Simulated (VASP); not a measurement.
# Te2W in VASP: single point with PBEsol+D3(BJ)

Aim: the single point of Te2W with PBEsol+D3(BJ).

All numbers are computed with VASP 6.6.1; they aren't measurements. Logs are shortened: lines on timing, memory, paths and dates and some standing lists are left out, and cuts for length are marked.

### Step 1. The cell of the first run

The cell holds a slab with vacuum, 3 atoms: a = 3.450 Å, b = 3.450 Å, c = 21.840 Å, α = 90.00°, β = 90.00°, γ = 120.00°.

### Step 2. Single point, PBEsol+D3(BJ)

File INCAR:

```
PREC = Accurate
ENCUT = 400
EDIFF = 1E-6
ISMEAR = 0
SIGMA = 0.04
LREAL = F
LASPH = T
NELM = 120
ALGO = Normal
ISIF = 2
LWAVE = F
LCHARG = T
LDIPOL = T
IDIPOL = 3
DIPOL = 0.5 0.5 0.425
GGA = PS
IVDW = 12
LELF = T
LVHAR = T
LVACPOTAV = T
NBANDS = 20
GGA_COMPAT = F
NELMDL = -8
```

File KPOINTS:

```
Automatic mesh
0
Gamma
  12 12 1
```

File POSCAR:

```
Te2W
1.0
    3.4500128962      0.0000000000      0.0000000000
   -1.7250064481      2.9877988115      0.0000000000
    0.0000000000      0.0000000000     21.8400000000
Te W
2 1
Direct
    0.6666666667      0.3333333333      0.3418005428
    0.6666666667      0.3333333333      0.5087784504
    0.3333333333      0.6666666667      0.4252772741
```

Potentials or basis: VASP PAW PBE potentials, release 64 (Te, W_sv).

Launch:

```console
$ cat potpaw_PBE.64/Te/POTCAR potpaw_PBE.64/W_sv/POTCAR > POTCAR
$ mpirun -np 1 vasp_std > vasp.out
```

OUTCAR:

```text
PREC = Accurate
   ENCUT = 400
   EDIFF = 1E-6
   ISMEAR = 0
   LREAL = F
   LASPH = T
   NELM = 120
   ISIF = 2
   GGA = PS
   IVDW = 12
   NELMDL = -8
 IVDW          = 12

 ion  position               nearest neighbor table
   1  0.667  0.333  0.342-   3 2.70   3 2.70   3 2.70   2 3.65
   2  0.667  0.333  0.509-   3 2.70   3 2.70   3 2.70   1 3.65
   3  0.333  0.667  0.425-   1 2.70   1 2.70   1 2.70   2 2.70   2 2.70   2 2.70

  LATTYP: Found a hexagonal cell.
 ALAT       =     3.4500128962
 C/A-ratio  =     6.3304111193

  Lattice vectors:

 A1 = (   3.4500128962,   0.0000000000,   0.0000000000)
 A2 = (  -1.7250064481,   2.9877988115,   0.0000000000)
 A3 = (   0.0000000000,   0.0000000000,  21.8400000000)

Analysis of symmetry for initial positions (statically):
=====================================================================
 Subroutine PRICEL returns:
 Original cell was already a primitive cell.

 Routine SETGRP: Setting up the symmetry group for a
 hexagonal supercell.

 Subroutine GETGRP returns: Found  6 space group operations
 (whereof  6 operations were pure point group operations)
 out of a pool of 24 trial point group operations.

The static configuration has the point symmetry C_3v.

Analysis of symmetry for dynamics (positions and initial velocities):
=====================================================================
 Subroutine PRICEL returns:
 Original cell was already a primitive cell.

 Routine SETGRP: Setting up the symmetry group for a
 hexagonal supercell.

 Subroutine GETGRP returns: Found  6 space group operations
 (whereof  6 operations were pure point group operations)
 out of a pool of 24 trial point group operations.

The dynamic configuration has the point symmetry C_3v.

 Subroutine INISYM returns: Found  6 space group operations
 (whereof  6 operations are pure point group operations),
 and found     1 'primitive' translations

----------------------------------------------------------------------------------------

                                     Primitive cell

  volume of cell :     225.1255

  direct lattice vectors                    reciprocal lattice vectors
     3.450012896  0.000000000  0.000000000     0.289853989  0.167347279  0.000000000
    -1.725006448  2.987798811  0.000000000     0.000000000  0.334694557  0.000000000
     0.000000000  0.000000000 21.840000000     0.000000000  0.000000000  0.045787546

  length of vectors
     3.450012896  3.450012896 21.840000000     0.334694557  0.334694557  0.045787546

  position of ions in fractional coordinates (direct lattice)
     0.666666667  0.333333333  0.341800543
     0.666666667  0.333333333  0.508778450
     0.333333333  0.666666667  0.425277274

  ion indices of the primitive-cell ions
   primitive index   ion index
                 1           1
                 2           2
                 3           3

----------------------------------------------------------------------------------------

 KPOINTS: Automatic mesh

Automatic generation of k-mesh.
 Grid dimensions read from file:
 generate k-points for:   12   12    1

 Generating k-lattice:

  Cartesian coordinates                     Fractional coordinates (reciprocal lattice)
     0.024154499  0.013945607  0.000000000     0.083333333  0.000000000  0.000000000
     0.000000000  0.027891213  0.000000000     0.000000000  0.083333333  0.000000000
     0.000000000  0.000000000  0.045787546     0.000000000  0.000000000  1.000000000

  Length of vectors
     0.027891213  0.027891213  0.045787546

  Shift w.r.t. Gamma in fractional coordinates (k-lattice)
     0.000000000  0.000000000  0.000000000

 Subroutine IBZKPT returns following result:
 ===========================================

 Found     19 irreducible k-points:

 Following reciprocal coordinates:
            Coordinates               Weight
  0.000000  0.000000  0.000000      1.000000
  0.083333 -0.000000  0.000000      6.000000
  0.166667 -0.000000  0.000000      6.000000
  0.250000 -0.000000  0.000000      6.000000
  0.333333 -0.000000  0.000000      6.000000
  0.416667 -0.000000  0.000000      6.000000
[... 11 lines left out ...]
  0.333333  0.250000  0.000000     12.000000
  0.333333  0.333333  0.000000      2.000000
   k-points           NKPTS =     19   k-points in BZ     NKDIM =     19   number of bands    NBANDS=     20
   number of dos      NEDOS =    301   number of ions     NIONS =      3
   total plane-waves  NPLWV =  82944
   dimension x,y,z NGX =    24 NGY =   24 NGZ =  144
   dimension x,y,z NGXF=    48 NGYF=   48 NGZF=  288
   ions per type =               2   1
   NGX,Y,Z   is equivalent  to a cutoff of  11.56, 11.56, 10.96 a.u.
   NGXF,Y,Z  is equivalent  to a cutoff of  23.13, 23.13, 21.92 a.u.
 SYSTEM =  unknown system
   PREC   = accura    normal or accurate (medium, high low for compatibility)
   ISTART =      0    job   : 0-new  1-cont  2-samecut
   ICHARG =      2    charge: 1-file 2-atom 10-const
   ISPIN  =      1    spin polarized calculation?
   LNONCOLLINEAR =      F non collinear calculations
   LSORBIT =      F    spin-orbit coupling
   LASPH  =      T    aspherical Exc in radial PAW
   ENCUT  =  400.0 eV  29.40 Ry    5.42 a.u.   5.63  5.63 35.62*2*pi/ulx,y,z
   NELM   =    120;   NELMIN=  2; NELMDL= -8     # of ELM steps
   EDIFF  = 0.1E-05   stopping-criterion for ELM
   LREAL  =      F    real-space projection
   EDIFFG = 0.1E-04   stopping-criterion for IOM
   NSW    =      0    number of steps for IOM
   IBRION =     -1    ionic relax: 0-MD 1-quasi-New 2-CG
   NFREE  =      0    steps in history (QN), initial steepest desc. (CG)
   ISIF   =      2    stress and relaxation
   ISYM   =      2    0-nonsym 1-usesym 2-fastsym
   POTIM  = 0.5000    time-step for ionic-motion
   TEBEG  =    0.0;   TEEND  =   0.0 temperature during run
   PSTRESS=    0.0 pullay stress
   NELECT =      26.0000    total number of electrons
   NUPDOWN=      -1.0000    fix difference up-down
   EMIN   =  10.00;   EMAX   =-10.00  energy-range for DOS
   EFERMI =   0.00;   METHOD = LEGACY
   ISMEAR =     0;   SIGMA  =   0.04  broadening in eV -4-tet -1-fermi 0-gaus
   EFERMI_NEDOS =   21; number of points for ismear=-14 and -15
   IALGO  =     38    algorithm
   IMIX   =      4    mixing-type and parameters
     AMIX     =   0.40;   BMIX     =  1.00
     AMIX_MAG =   1.60;   BMIX_MAG =  1.00
  volume/ion in A,a.u.               =      75.04       506.41
  Fermi-wavevector in a.u.,A,eV,Ry     =   0.797244  1.506572  8.647827  0.635597
  Thomas-Fermi vector in A             =   1.903923
   LORBIT       =      0    0 simple, 1 ext, 2 COOP (PROOUT), +10 PAW based schemes
   GGA     = PS    functional components
   LHFCALC =     F    Hartree Fock is set to
   AEXX    =    0.0000 exact exchange contribution
   IVDW    =    12    specifies the selected vdW correction
   LEPSILON=     F    determine dielectric tensor
   LRPA    =     F    only Hartree local field effects (RPA)
 non-spin polarized calculation
 Gauss-broadening in eV      SIGMA  =   0.04
  energy-cutoff  :      400.00
  volume of cell :      225.13
 maximum number of plane-waves:      4120
 NGX is ok and might be reduce to    24
   NGX = 11   NGY = 11   NGZ = 71

 dipolmoment           0.000000      0.000000      0.000001 electrons x Angstroem

 number of electron      25.9999998 magnetization

 dipolmoment           0.000000      0.000000     -0.000041 electrons x Angstroem

 Free energy of the ion-electron system (eV)
  ---------------------------------------------------
  ext. energy  EPLUGINS =         0.00000000
  ---------------------------------------------------
  free energy    TOTEN  =       -21.02176755 eV

  energy without entropy =      -21.02176755  energy(sigma->0) =      -21.02176755

 E-fermi :  -0.3231     XC(G=0):  -3.9794

 val. band max:       -0.5598541632   @ k =   0.3333   0.3333   0.0000
 cond. band min:       0.7622678747   @ k =   0.1667   0.1667   0.0000
 fundamental gap:      1.3221220379
 Fermi energy:        -0.3231191014

 k-point     1 :       0.0000    0.0000    0.0000
  band No.  band energies     occupation
      1     -74.3354      2.00000
      2     -38.6120      2.00000
      3     -38.4946      2.00000
      4     -38.4946      2.00000
      5     -13.9354      2.00000
      6     -12.7408      2.00000
[... 12 lines left out ...]
     19       3.8135      0.00000
     20       4.3990      0.00000

 k-point     2 :       0.0833   -0.0000    0.0000
  band No.  band energies     occupation
      1     -74.3350      2.00000
      2     -38.6101      2.00000
      3     -38.5040      2.00000
      4     -38.4968      2.00000
      5     -13.8232      2.00000
      6     -12.6664      2.00000
[... 12 lines left out ...]
     19       3.9415      0.00000
     20       4.5523      0.00000

 k-point     3 :       0.1667   -0.0000    0.0000
  band No.  band energies     occupation
      1     -74.3341      2.00000
      2     -38.6049      2.00000
      3     -38.5294      2.00000
      4     -38.5029      2.00000
      5     -13.4956      2.00000
      6     -12.4497      2.00000
[... 12 lines left out ...]
     19       4.3071      0.00000
     20       4.8849      0.00000

 k-point     4 :       0.2500   -0.0000    0.0000
  band No.  band energies     occupation
      1     -74.3328      2.00000
      2     -38.5978      2.00000
      3     -38.5640      2.00000
      4     -38.5111      2.00000
      5     -12.9834      2.00000
      6     -12.1139      2.00000
[... 12 lines left out ...]
     19       4.8706      0.00000
     20       5.3282      0.00000

 k-point     5 :       0.3333   -0.0000    0.0000
  band No.  band energies     occupation
      1     -74.3315      2.00000
      2     -38.5984      2.00000
      3     -38.5906      2.00000
      4     -38.5193      2.00000
      5     -12.3539      2.00000
      6     -11.7122      2.00000
[... 12 lines left out ...]
     19       5.2148      0.00000
     20       5.3464      0.00000

 k-point     6 :       0.4167   -0.0000    0.0000
  band No.  band energies     occupation
      1     -74.3306      2.00000
      2     -38.6234      2.00000
      3     -38.5854      2.00000
      4     -38.5254      2.00000
      5     -11.7564      2.00000
      6     -11.3528      2.00000
[... 12 lines left out ...]
     19       5.1909      0.00000
     20       5.5884      0.00000

 k-point     7 :       0.5000   -0.0000    0.0000
  band No.  band energies     occupation
      1     -74.3303      2.00000
      2     -38.6325      2.00000
      3     -38.5835      2.00000
      4     -38.5276      2.00000
      5     -11.4847      2.00000
      6     -11.2004      2.00000
[... 12 lines left out ...]
     19       5.1700      0.00000
     20       5.9152      0.00000
[... 162 lines left out ...]
 k-point    15 :       0.3333    0.1667    0.0000
  band No.  band energies     occupation
      1     -74.3303      2.00000
      2     -38.6152      2.00000
      3     -38.5835      2.00000
      4     -38.5451      2.00000
      5     -11.5554      2.00000
      6     -11.2173      2.00000
[... 12 lines left out ...]
     19       6.1064      0.00000
     20       6.2526      0.00000

 k-point    16 :       0.4167    0.1667    0.0000
  band No.  band energies     occupation
      1     -74.3300      2.00000
      2     -38.6213      2.00000
      3     -38.5818      2.00000
      4     -38.5489      2.00000
      5     -11.3132      2.00000
      6     -11.0782      2.00000
[... 12 lines left out ...]
     19       6.2306      0.00000
     20       6.3588      0.00000

 k-point    17 :       0.2500    0.2500    0.0000
  band No.  band energies     occupation
      1     -74.3303      2.00000
      2     -38.6071      2.00000
      3     -38.5835      2.00000
      4     -38.5534      2.00000
      5     -11.5778      2.00000
      6     -11.2228      2.00000
[... 12 lines left out ...]
     19       5.7030      0.00000
     20       6.3625      0.00000

 k-point    18 :       0.3333    0.2500    0.0000
  band No.  band energies     occupation
      1     -74.3298      2.00000
      2     -38.6088      2.00000
      3     -38.5809      2.00000
      4     -38.5671      2.00000
      5     -11.2141      2.00000
      6     -11.0047      2.00000
[... 12 lines left out ...]
     19       5.2045      0.00000
     20       6.4746      0.00000

 k-point    19 :       0.3333    0.3333    0.0000
  band No.  band energies     occupation
      1     -74.3296      2.00000
      2     -38.5983      2.00000
      3     -38.5834      2.00000
      4     -38.5799      2.00000
      5     -11.0818      2.00000
      6     -10.9212      2.00000
[... 12 lines left out ...]
     19       4.6033      0.00000
     20       6.5302      0.00000

------------------------ aborting loop because EDIFF is reached ----------------------------------------

 Edisp (eV)   -1.08302

 E8    (eV) :    -0.7793

  FORCE on cell =-STRESS in cart. coord.  units (eV):
  Direction    XX          YY          ZZ          XY          YZ          ZX
  --------------------------------------------------------------------------------------
  -------------------------------------------------------------------------------------
  Total       0.07210     0.07210     0.14847     0.00000     0.00000     0.00000
  in kB       0.51309     0.51309     1.05662     0.00000     0.00000     0.00000
  external pressure =        0.69 kB  Pullay stress =        0.00 kB

 VOLUME and BASIS-vectors are now :
 -----------------------------------------------------------------------------
  energy-cutoff  :      400.00
  volume of cell :      225.13
      direct lattice vectors                 reciprocal lattice vectors
     3.450012896  0.000000000  0.000000000     0.289853989  0.167347279  0.000000000
    -1.725006448  2.987798811  0.000000000     0.000000000  0.334694557  0.000000000
     0.000000000  0.000000000 21.840000000     0.000000000  0.000000000  0.045787546

 POSITION                                       TOTAL-FORCE (eV/Angst)
 -----------------------------------------------------------------------------------
      1.72501      0.99593      7.46492         0.000000     -0.000000     -0.052036
      1.72501      0.99593     11.11172         0.000000     -0.000000      0.045306
     -0.00000      1.99187      9.28806        -0.000000      0.000000      0.006730
 -----------------------------------------------------------------------------------
    total drift:                                0.000000     -0.000000      0.000033

  FREE ENERGIE OF THE ION-ELECTRON SYSTEM (eV)
  ---------------------------------------------------
  free  energy   TOTEN  =       -22.1047898656 eV

  energy  without entropy=      -22.1047898656  energy(sigma->0) =      -22.10478987

 vacuum level on the upper side and lower side of the slab         4.165         4.166
```

It took 89 s on 1 thread of AMD EPYC 7R43 (Zen 3), shared host; peak memory 0.26 GiB.

What came out:

```yaml
Free_energy: -22.1048 eV
Largest_force: 0.052 eV/Å
Band_gap_on_the_k_mesh: 1.32 eV (least direct gap 1.35 eV)
Dispersion_energy_per_atom: -0.361 eV
```

Forces in eV/Å, atoms in the order of the input:
```
Te   0.000  0.000 -0.052
Te   0.000  0.000  0.045
W    0.000  0.000  0.007
```

Levels at points of the mesh, in eV from the valence-band top:
| k point | band 10 | band 11 | band 12 | band 13 | band 14 | band 15 | band 16 | band 17 |
| --- | --- | --- | --- | --- | --- | --- | --- | --- |
| (0.00, 0.00, 0.00) | -1.72 | -0.75 | -0.75 | -0.75 | 3.43 | 3.43 | 3.73 | 3.73 |
| (0.50, 0.00, 0.00) | -2.44 | -1.96 | -1.05 | -0.29 | 2.03 | 2.19 | 3.13 | 3.52 |

Caveat: the PAW data sets were made with another functional, which shifts forces and pressure a little; spin-orbit coupling is left out, which moves the levels of the heavy elements.
